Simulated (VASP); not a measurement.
# Hf3ZrS8 (C2/m) in VASP: notebook

Runs on Hf3ZrS8. Level: PBE. Tasks: single point, relaxation of cell and atoms.

Everything below comes from runs of VASP 6.6.1. Logs are shortened: lines on timing, memory, paths and dates and some standing lists are left out, and cuts for length are marked.

## Step 1: The cell of the first run

The structure is monoclinic, space group C2/m (No. 12). Conventional cell: a = 13.631 Å, b = 7.322 Å, c = 6.339 Å, α = 90.00°, β = 90.00°, γ = 90.00°. Zr (site symmetry 2/m) has 6 S at 2.57 Å within 3.4 Å. Within 3.4 Å of Hf (site symmetry 2) lie 6 S at 2.56 Å. Within 3.4 Å of Hf (site symmetry 2/m) lie 6 S at 2.56 Å. Within 3.4 Å of S (site symmetry m) lie 3 Hf at 2.56 Å. S (site symmetry m) has 2 Hf at 2.56 Å and 1 Zr at 2.57 Å within 3.4 Å. Within 3.4 Å of S (site symmetry 1) lie 2 Hf at 2.56 Å and 1 Zr at 2.57 Å.

## Step 2: Single point, PBE

Contents of INCAR:

```
  PREC = Accurate
  ENCUT = 520
  EDIFF = 1E-6
  ISMEAR = 0
  SIGMA = 0.02
  LREAL = F
  LASPH = T
  NELM = 60
  ALGO = Normal
  ISIF = 2
  LWAVE = F
  LCHARG = F
  GGA = PE
  NBANDS = 57
  KPAR = 4
```

Contents of KPOINTS:

```
Automatic mesh
0
Gamma
  4 4 4
```

Contents of POSCAR:

```
Hf3ZrS8
1.0
    6.8156956297     -3.6611717091      0.0002438987
    6.8156956297      3.6611717091      0.0002438987
   -0.0007477440      0.0000000000      6.3389079272
Zr Hf S
1 3 8
Direct
    0.5000000000      0.5000000000      0.5000000000
    0.2496748677      0.7503251323      0.0000000000
    0.7503251323      0.2496748677      0.0000000000
    0.0000000000      0.0000000000      0.5000000000
    0.1060056663      0.1060056663      0.1669781191
    0.6061947482      0.6061947482      0.1640937350
    0.3544732597      0.8579440511      0.6677831382
    0.8579440511      0.3544732597      0.6677831382
    0.1420559489      0.6455267403      0.3322168618
    0.6455267403      0.1420559489      0.3322168618
    0.3938052518      0.3938052518      0.8359062650
    0.8939943337      0.8939943337      0.8330218809
```

Potentials or basis: VASP PAW PBE potentials, release 64 (Zr_sv, Hf_pv, S).

Started as:

```sh
> cat potpaw_PBE.64/Zr_sv/POTCAR potpaw_PBE.64/Hf_pv/POTCAR potpaw_PBE.64/S/POTCAR > POTCAR
> mpirun -np 4 vasp_std > vasp.out
```

OUTCAR:

```text
PREC = Accurate
   ENCUT = 520
   EDIFF = 1E-6
   ISMEAR = 0
   LREAL = F
   LASPH = T
   NELM = 60
   ISIF = 2
   GGA = PE

 ion  position               nearest neighbor table
   1  0.500  0.500  0.500-   7 2.57   8 2.57   9 2.57  10 2.57   6 2.57  11 2.57   4 3.66   4 3.66
                             2 3.66   3 3.66   2 3.66   3 3.66
   2  0.250  0.750  0.000-   7 2.56   9 2.56   6 2.56  11 2.56   5 2.56  12 2.56   3 3.66   4 3.66
                             4 3.66   1 3.66   1 3.66   3 3.67
   3  0.750  0.250  0.000-   8 2.56  10 2.56   6 2.56  11 2.56   5 2.56  12 2.56   2 3.66   4 3.66
                             4 3.66   1 3.66   1 3.66   2 3.67
   4  0.000  0.000  0.500-   7 2.56   8 2.56   9 2.56  10 2.56   5 2.56  12 2.56   2 3.66   3 3.66
                             2 3.66   3 3.66   1 3.66   1 3.66
   5  0.106  0.106  0.167-   4 2.56   3 2.56   2 2.56
   6  0.606  0.606  0.164-   2 2.56   3 2.56   1 2.57
   7  0.354  0.858  0.668-   2 2.56   4 2.56   1 2.57
   8  0.858  0.354  0.668-   3 2.56   4 2.56   1 2.57
   9  0.142  0.646  0.332-   2 2.56   4 2.56   1 2.57
  10  0.646  0.142  0.332-   3 2.56   4 2.56   1 2.57
  11  0.394  0.394  0.836-   2 2.56   3 2.56   1 2.57
  12  0.894  0.894  0.833-   4 2.56   3 2.56   2 2.56

  LATTYP: Found a base centered monoclinic cell.
 ALAT       =    13.6313912681
 B/A-ratio  =     0.5371677237
 C/A-ratio  =     0.4650228173
 COS(beta)  =    -0.0000821762

  Lattice vectors:

 A1 = (   6.8156956297,  -3.6611717091,   0.0002438987)
 A2 = (   6.8156956297,   3.6611717091,   0.0002438987)
 A3 = (  -0.0007477440,   0.0000000000,   6.3389079272)

Analysis of symmetry for initial positions (statically):
=====================================================================
 Subroutine PRICEL returns:
 Original cell was already a primitive cell.

 Routine SETGRP: Setting up the symmetry group for a
 base centered monoclinic supercell.

 Subroutine GETGRP returns: Found  4 space group operations
 (whereof  4 operations were pure point group operations)
 out of a pool of  4 trial point group operations.

The static configuration has the point symmetry C_2h.

Analysis of symmetry for dynamics (positions and initial velocities):
=====================================================================
 Subroutine PRICEL returns:
 Original cell was already a primitive cell.

 Routine SETGRP: Setting up the symmetry group for a
 base centered monoclinic supercell.

 Subroutine GETGRP returns: Found  4 space group operations
 (whereof  4 operations were pure point group operations)
 out of a pool of  4 trial point group operations.

The dynamic configuration has the point symmetry C_2h.

 Subroutine INISYM returns: Found  4 space group operations
 (whereof  4 operations are pure point group operations),
 and found     1 'primitive' translations

----------------------------------------------------------------------------------------

                                     Primitive cell

  volume of cell :     316.3550

  direct lattice vectors                    reciprocal lattice vectors
     6.815695630 -3.661171709  0.000243899     0.073360083 -0.136568301  0.000008654
     6.815695630  3.661171709  0.000243899     0.073360083  0.136568301  0.000008654
    -0.000747744  0.000000000  6.338907927    -0.000005645  0.000000000  0.157755880

  length of vectors
     7.736787787  7.736787787  6.338907971     0.155024523  0.155024523  0.157755880

  position of ions in fractional coordinates (direct lattice)
     0.500000000  0.500000000  0.500000000
     0.249674868  0.750325132  0.000000000
     0.750325132  0.249674868  0.000000000
     0.000000000  0.000000000  0.500000000
     0.106005666  0.106005666  0.166978119
     0.606194748  0.606194748  0.164093735
     0.354473260  0.857944051  0.667783138
     0.857944051  0.354473260  0.667783138
     0.142055949  0.645526740  0.332216862
     0.645526740  0.142055949  0.332216862
     0.393805252  0.393805252  0.835906265
     0.893994334  0.893994334  0.833021881

  ion indices of the primitive-cell ions
   primitive index   ion index
                 1           1
                 2           2
                 3           3
                 4           4
                 5           5
                 6           6
                 7           7
                 8           8
                 9           9
                10          10
                11          11
                12          12

----------------------------------------------------------------------------------------

 KPOINTS: Automatic mesh

Automatic generation of k-mesh.
 Grid dimensions read from file:
 generate k-points for:    4    4    4

 Generating k-lattice:

  Cartesian coordinates                     Fractional coordinates (reciprocal lattice)
     0.018340021 -0.034142075  0.000002163     0.250000000 -0.000000000  0.000000000
     0.018340021  0.034142075  0.000002163    -0.000000000  0.250000000  0.000000000
    -0.000001411  0.000000000  0.039438970     0.000000000  0.000000000  0.250000000

  Length of vectors
     0.038756131  0.038756131  0.039438970

  Shift w.r.t. Gamma in fractional coordinates (k-lattice)
     0.000000000  0.000000000  0.000000000

 Subroutine IBZKPT returns following result:
 ===========================================

 Found     24 irreducible k-points:

 Following reciprocal coordinates:
            Coordinates               Weight
  0.000000  0.000000  0.000000      1.000000
  0.250000  0.000000  0.000000      4.000000
  0.500000  0.000000  0.000000      2.000000
  0.250000  0.250000  0.000000      2.000000
  0.500000  0.250000  0.000000      4.000000
 -0.250000  0.250000  0.000000      2.000000
[... 16 lines left out ...]
 -0.250000  0.250000  0.500000      2.000000
  0.500000  0.500000  0.500000      1.000000
   k-points           NKPTS =     24   k-points in BZ     NKDIM =     24   number of bands    NBANDS=     57
   number of dos      NEDOS =    301   number of ions     NIONS =     12
   total plane-waves  NPLWV = 172800
   dimension x,y,z NGX =    60 NGY =   60 NGZ =   48
   dimension x,y,z NGXF=   120 NGYF=  120 NGZF=   96
   ions per type =               1   3   8
   NGX,Y,Z   is equivalent  to a cutoff of  12.89, 12.89, 12.59 a.u.
   NGXF,Y,Z  is equivalent  to a cutoff of  25.79, 25.79, 25.18 a.u.
 SYSTEM =  unknown system
   PREC   = accura    normal or accurate (medium, high low for compatibility)
   ISTART =      0    job   : 0-new  1-cont  2-samecut
   ICHARG =      2    charge: 1-file 2-atom 10-const
   ISPIN  =      1    spin polarized calculation?
   LNONCOLLINEAR =      F non collinear calculations
   LSORBIT =      F    spin-orbit coupling
   LASPH  =      T    aspherical Exc in radial PAW
   ENCUT  =  520.0 eV  38.22 Ry    6.18 a.u.  14.39 14.39 11.79*2*pi/ulx,y,z
   NELM   =     60;   NELMIN=  2; NELMDL= -5     # of ELM steps
   EDIFF  = 0.1E-05   stopping-criterion for ELM
   LREAL  =      F    real-space projection
   EDIFFG = 0.1E-04   stopping-criterion for IOM
   NSW    =      0    number of steps for IOM
   IBRION =     -1    ionic relax: 0-MD 1-quasi-New 2-CG
   NFREE  =      0    steps in history (QN), initial steepest desc. (CG)
   ISIF   =      2    stress and relaxation
   ISYM   =      2    0-nonsym 1-usesym 2-fastsym
   POTIM  = 0.5000    time-step for ionic-motion
   TEBEG  =    0.0;   TEEND  =   0.0 temperature during run
   PSTRESS=    0.0 pullay stress
   NELECT =      90.0000    total number of electrons
   NUPDOWN=      -1.0000    fix difference up-down
   EMIN   =  10.00;   EMAX   =-10.00  energy-range for DOS
   EFERMI =   0.00;   METHOD = LEGACY
   ISMEAR =     0;   SIGMA  =   0.02  broadening in eV -4-tet -1-fermi 0-gaus
   EFERMI_NEDOS =   21; number of points for ismear=-14 and -15
   IALGO  =     38    algorithm
   IMIX   =      4    mixing-type and parameters
     AMIX     =   0.40;   BMIX     =  1.00
     AMIX_MAG =   1.60;   BMIX_MAG =  1.00
  volume/ion in A,a.u.               =      26.36       177.91
  Fermi-wavevector in a.u.,A,eV,Ry     =   1.076707  2.034681 15.773198  1.159297
  Thomas-Fermi vector in A             =   2.212598
   LORBIT       =      0    0 simple, 1 ext, 2 COOP (PROOUT), +10 PAW based schemes
   GGA     = PE    functional components
   LHFCALC =     F    Hartree Fock is set to
   AEXX    =    0.0000 exact exchange contribution
   IVDW    =     0    specifies the selected vdW correction
   LEPSILON=     F    determine dielectric tensor
   LRPA    =     F    only Hartree local field effects (RPA)
 non-spin polarized calculation
 Gauss-broadening in eV      SIGMA  =   0.02
  energy-cutoff  :      520.00
  volume of cell :      316.36
 maximum number of plane-waves:      8550
 NGX is ok and might be reduce to    60

 number of electron      90.0000001 magnetization

 Free energy of the ion-electron system (eV)
  ---------------------------------------------------
  ext. energy  EPLUGINS =         0.00000000
  ---------------------------------------------------
  free energy    TOTEN  =       -90.23099838 eV

  energy without entropy =      -90.23099838  energy(sigma->0) =      -90.23099838

 E-fermi :   2.1333     XC(G=0):  -8.6400

 val. band max:        2.0190126677   @ k =   0.0000   0.0000   0.0000
 cond. band min:       3.2175883107   @ k =   0.0000   0.0000   0.5000
 fundamental gap:      1.1985756431
 Fermi energy:         2.1332877764

 k-point     1 :       0.0000    0.0000    0.0000
  band No.  band energies     occupation
      1     -46.9287      2.00000
      2     -28.6851      2.00000
      3     -28.6810      2.00000
      4     -28.6379      2.00000
      5     -28.6202      2.00000
      6     -28.6163      2.00000
[... 1429 lines left out ...]
     56       6.1127      0.00000
     57       6.1332      0.00000

------------------------ aborting loop because EDIFF is reached ----------------------------------------

  FORCE on cell =-STRESS in cart. coord.  units (eV):
  Direction    XX          YY          ZZ          XY          YZ          ZX
  --------------------------------------------------------------------------------------
  -------------------------------------------------------------------------------------
  Total       -0.6394346     -0.8493926     -0.8479700      0.0000000      0.0000000      0.0007045
  in kB       -3.2384113     -4.3017419     -4.2945368      0.0000000      0.0000000      0.0035680
  external PRESSURE =      -3.9448967 kB  Pullay stress =       0.0000000 kB

 VOLUME and BASIS-vectors are now :
 -----------------------------------------------------------------------------
  energy-cutoff  :      520.00
  volume of cell :      316.36
      direct lattice vectors                 reciprocal lattice vectors
     6.815695630 -3.661171709  0.000243899     0.073360083 -0.136568301  0.000008654
     6.815695630  3.661171709  0.000243899     0.073360083  0.136568301  0.000008654
    -0.000747744  0.000000000  6.338907927    -0.000005645  0.000000000  0.157755880

 POSITION                                       TOTAL-FORCE (eV/Angst)
 -----------------------------------------------------------------------------------
      6.81532      0.00000      3.16970        -0.000000      0.000000     -0.000000
      6.81570      1.83297      0.00024        -0.000000      0.001902     -0.000000
      6.81570     -1.83297      0.00024        -0.000000     -0.001902     -0.000000
     -0.00037      0.00000      3.16945        -0.000000      0.000000     -0.000000
      1.44488      0.00000      1.05851        -0.068621      0.000000      0.000955
      8.26316      0.00000      1.04047        -0.044426      0.000000     -0.035143
      8.26297      1.84329      4.23331        -0.044636      0.029760      0.017181
      8.26297     -1.84329      4.23331        -0.044636     -0.029760      0.017181
      5.36768      1.84329      2.10608         0.044636      0.029760     -0.017181
      5.36768     -1.84329      2.10608         0.044636     -0.029760     -0.017181
      5.36749      0.00000      5.29892         0.044426      0.000000      0.035143
     12.18576      0.00000      5.28089         0.068621      0.000000     -0.000955
 -----------------------------------------------------------------------------------
    total drift:                                0.000000     -0.000000      0.000000

  FREE ENERGIE OF THE ION-ELECTRON SYSTEM (eV)
  ---------------------------------------------------
  free  energy   TOTEN  =       -90.2309983817 eV

  energy  without entropy=      -90.2309983817  energy(sigma->0) =      -90.23099838
```

Run time: 3.1 min. Hardware: 4 MPI ranks of Intel Xeon Platinum 8488C (Sapphire Rapids), shared host; peak memory 0.66 GiB.

Results:

```yaml
Free_energy: -90.2310 eV
Pressure: -0.4 GPa
Largest_force: 0.069 eV/Å
Band_gap_on_the_k_mesh: 1.20 eV (least direct gap 1.23 eV)
```

Forces in eV/Å, atoms in the order of the input:
```
Zr   0.000  0.000  0.000
Hf   0.000  0.002  0.000
Hf   0.000 -0.002  0.000
Hf   0.000  0.000  0.000
S   -0.069  0.000  0.001
S   -0.044  0.000 -0.035
S   -0.045  0.030  0.017
S   -0.045 -0.030  0.017
S    0.045  0.030 -0.017
S    0.045 -0.030 -0.017
S    0.044  0.000  0.035
S    0.069  0.000 -0.001
```

Stress tensor (GPa, compression positive):
```
-0.32  0.00  0.00
 0.00 -0.43  0.00
 0.00  0.00 -0.43
```

Levels at points of the mesh, in eV from the valence-band top:
```tsv
k point	band 42	band 43	band 44	band 45	band 46	band 47	band 48	band 49
(0.00, 0.00, 0.00)	-1.04	-0.45	0.00	0.00	1.31	1.94	1.96	2.37
(0.50, 0.00, 0.00)	-1.05	-1.05	-0.39	-0.38	2.15	2.29	2.37	2.39
(0.50, 0.50, 0.00)	-1.06	-1.00	-0.02	-0.02	1.21	1.94	1.96	2.38
(0.00, 0.00, 0.50)	-0.89	-0.86	-0.39	-0.38	1.20	1.23	1.60	1.76
(0.50, 0.00, 0.50)	-0.78	-0.76	-0.66	-0.63	1.82	1.98	2.05	2.15
(0.50, 0.50, 0.50)	-0.88	-0.86	-0.60	-0.57	1.29	1.32	1.56	1.71
```

Caveat: spin-orbit coupling is left out, which moves the levels of the heavy elements. A k mesh can miss the band edges.

## Step 3: Relaxation of cell and atoms, PBE

This run uses another cell than the first one, of 22.06 Å³/atom.

Contents of INCAR:

```
SYSTEM = Hf3ZrS8
ALGO = Normal
EDIFF = 1E-6
EDIFFG = -0.04
ENCUT = 600
GGA = PE
IBRION = 2
ISIF = 3
ISMEAR = 0
KPAR = 4
LASPH = .TRUE.
LCHARG = .FALSE.
LREAL = .FALSE.
LWAVE = .FALSE.
NELM = 100
NSW = 90
PREC = Accurate
SIGMA = 0.1
```

Contents of KPOINTS:

```
k-points
0
G
  4 4 4
  0 0 0
```

Contents of POSCAR:

```
Hf3ZrS8
1.0
    5.9582060700     -3.5811486200      0.0000000000
    5.9582060700      3.5811486200      0.0000000000
    0.0000000000      0.0000000000      6.2027313600
Zr Hf S
1 3 8
Direct
    0.5000000000      0.5000000000      0.5000000000
    0.7500000000      0.2500000000      0.0000000000
    0.2500000000      0.7500000000      0.0000000000
    0.0000000000      0.0000000000      0.5000000000
    0.8819760400      0.8819760400      0.1666666700
    0.3819760400      0.3819760400      0.1666666700
    0.6319760400      0.1319760400      0.6666666700
    0.1319760400      0.6319760400      0.6666666700
    0.8680239600      0.3680239600      0.3333333300
    0.3680239600      0.8680239600      0.3333333300
    0.6180239600      0.6180239600      0.8333333300
    0.1180239600      0.1180239600      0.8333333300
```

Potentials or basis: VASP PAW PBE potentials, release 64 (Zr_sv, Hf_pv, S).

Started as:

```sh
> cat potpaw_PBE.64/Zr_sv/POTCAR potpaw_PBE.64/Hf_pv/POTCAR potpaw_PBE.64/S/POTCAR > POTCAR
> mpirun -np 4 vasp_std > vasp.out
```

Run time: 38 min. Hardware: 4 MPI ranks of Intel Xeon Platinum 8488C (Sapphire Rapids), shared host; peak memory 0.67 GiB.

Results (log left out):

* Free energy: -90.2244 eV
* Relaxed volume: 25.48 Å³/atom
* Relaxed cell: a = 7.555 Å, b = 7.555 Å, c = 6.327 Å, α = 90.00°, β = 90.00°, γ = 57.87°
* Space group after relaxing (to 0.1 Å): C2/m (No. 12)
* Energy gained by relaxing: 38.8 meV/atom
* Ionic steps: 22
* Pressure after relaxing: 0.0 GPa
* Largest force after relaxing: 0.033 eV/Å
* Band gap on the k mesh: 1.17 eV (least direct gap 1.22 eV)

Forces in eV/Å, atoms in the order of the input:
```
Zr   0.000  0.000  0.000
Hf   0.000  0.013  0.000
Hf   0.000 -0.013  0.000
Hf   0.000  0.000  0.000
S    0.003  0.000  0.014
S    0.008  0.000  0.013
S    0.025  0.012 -0.018
S    0.025 -0.012 -0.018
S   -0.025  0.012  0.018
S   -0.025 -0.012  0.018
S   -0.008  0.000 -0.013
S   -0.003  0.000 -0.014
```

Step by step:
| step | energy change (eV) | largest force (eV/Å) | pressure (GPa) | volume (Å³) |
| --- | --- | --- | --- | --- |
| 1 | 0.0000 | 0.9149 | 7.21 | 264.70 |
| 2 | 0.3332 | 1.2325 | -7.39 | 304.57 |
| 3 | -0.3950 | 0.1821 | -0.06 | 280.65 |
| 4 | -0.3952 | 0.1736 | 0.08 | 280.30 |
| 5 | -0.3951 | 0.1672 | 0.20 | 279.98 |
| 6 | -0.4038 | 0.1066 | 0.21 | 280.66 |
| 7 | -0.4124 | 0.1177 | 0.24 | 282.27 |
| 8 | -0.4197 | 0.1425 | -0.14 | 284.69 |
| 9 | -0.4238 | 0.2175 | -0.73 | 288.70 |
| 10 | -0.4258 | 0.2122 | -0.70 | 289.00 |
| 11 | -0.4312 | 0.1952 | -0.62 | 289.92 |
| 12 | -0.4401 | 0.1611 | -0.46 | 291.76 |
| 13 | -0.4504 | 0.2430 | -0.10 | 295.42 |
| 14 | -0.4421 | 0.4216 | 0.68 | 302.70 |
| 15 | -0.4519 | 0.2966 | 0.17 | 297.66 |
| 16 | -0.4561 | 0.2121 | 0.12 | 299.08 |
| 17 | -0.4618 | 0.1430 | -0.02 | 303.33 |
| 18 | -0.4635 | 0.1021 | 0.00 | 303.83 |
| 19 | -0.4649 | 0.0454 | 0.04 | 304.56 |
| 20 | -0.4640 | 0.0955 | 0.11 | 306.02 |
| 21 | -0.4652 | 0.0519 | 0.06 | 305.03 |
| 22 | -0.4656 | 0.0333 | -0.03 | 305.79 |

Final structure:
```xyz
12
Lattice="6.6118 -3.6550 -0.0003 6.6118 3.6550 -0.0003 -0.0002 0.0000 6.3269" Properties=species:S:1:pos:R:3 pbc="T T T"
Zr    6.6117    0.0000    3.1631
Hf    6.6118   -1.8314   -0.0003
Hf    6.6118    1.8314   -0.0003
Hf   -0.0001    0.0000    3.1634
S    11.7810    0.0000    1.0549
S     5.1655    0.0000    1.0336
S     5.1629   -1.8442    4.2274
S     5.1629    1.8442    4.2274
S     8.0605   -1.8442    2.0988
S     8.0605    1.8442    2.0988
S     8.0580    0.0000    5.2926
S     1.4424    0.0000    5.2713
```

Levels at points of the mesh, in eV from the valence-band top:
| k point | band 41 | band 42 | band 43 | band 44 | band 45 | band 46 | band 47 | band 48 | band 49 | band 50 |
| --- | --- | --- | --- | --- | --- | --- | --- | --- | --- | --- |
| (0.00, 0.00, 0.00) | -1.13 | -1.06 | -0.37 | 0.00 | 0.00 | 1.30 | 1.93 | 1.96 | 2.36 | 2.67 |
| (0.50, 0.00, 0.00) | -1.44 | -1.07 | -1.06 | -0.40 | -0.39 | 2.13 | 2.28 | 2.36 | 2.38 | 2.56 |
| (0.50, 0.50, 0.00) | -1.12 | -1.03 | -1.00 | -0.03 | -0.03 | 1.19 | 1.93 | 1.95 | 2.37 | 2.64 |
| (0.00, 0.00, 0.50) | -0.97 | -0.90 | -0.87 | -0.38 | -0.37 | 1.17 | 1.21 | 1.58 | 1.76 | 3.02 |
| (0.50, 0.00, 0.50) | -1.47 | -0.81 | -0.79 | -0.66 | -0.63 | 1.80 | 1.98 | 2.03 | 2.16 | 2.67 |
| (0.50, 0.50, 0.50) | -1.04 | -0.89 | -0.87 | -0.63 | -0.61 | 1.27 | 1.31 | 1.54 | 1.70 | 3.04 |

Caveat: the volume moved by over 15 % at a fixed basis, so the end points are rough; spin-orbit coupling is left out, which moves the levels of the heavy elements. A k mesh can miss the band edges.
